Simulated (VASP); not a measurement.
SiSbSe:

```xyz
3
Lattice="4.0194 0.0000 0.0000 0.0000 4.0194 0.0000 0.0000 0.0000 4.1974" Properties=species:S:1:pos:R:3 pbc="T T T"
Si    2.0097    2.0097    2.0987
Sb    0.0000    0.0000    0.0000
Se    2.0097    2.0097    0.0000
```

The cell was generated, and may not be a known phase.

* Program: VASP 6.6.1
* Task: relaxation of cell and atoms
* Functional: PBE
* Potentials or basis: VASP PAW PBE potentials, release 64 (Si, Sb, Se)
* Cutoff: 500 eV
* k mesh: 5 × 5 × 5
* Occupations: gaussian, width 0.2 eV
* Spin: no spin polarisation

At the start: pressure 20.4 GPa; volume 22.60 Å³/atom.

Q: How do energy, volume and symmetry change on relaxing?

A: Over 7 steps the energy falls by 586.2 meV/atom and the volume is 28.98 Å³/atom (+28.2 %); space group P4/mmm (No. 123, to 0.1 Å) before and after.

Step by step:
```
step  energy change (eV)  largest force (eV/Å)  pressure (GPa)  volume (Å³)
   1              0.0000                0.0000           20.43        67.81
   2             -1.5616                0.0000           -4.29        98.97
   3             -1.6517                0.0000           -0.41        89.11
   4             -1.6637                0.0000           -1.89        92.14
   5             -1.6646                0.0000           -1.66        91.61
   6             -1.7489                0.0000           -0.84        88.28
   7             -1.7587                0.0000           -0.33        86.93
```

Final structure:
```
Si Sb Se
1.0
     4.05809    0.00000    0.00000
     0.00000    4.05809    0.00000
     0.00000    0.00000    5.27873
Si Sb Se
1 1 1
Direct
  0.50000 0.50000 0.50000
  0.00000 0.00000 0.00000
  0.50000 0.50000 0.00000
```

Caveat: the volume moved by over 15 % at a fixed basis, so the end points are rough; an odd number of electrons without spin polarisation forces a metal; a magnetic or distorted state may lie lower.

Run time: the PBE cell relaxation behind this (3 atoms in its input) needed 83 s on one MPI rank of Intel Xeon 8481C. The command was `mpirun -np 1 vasp_std > vasp.out`. The host was shared with other jobs.
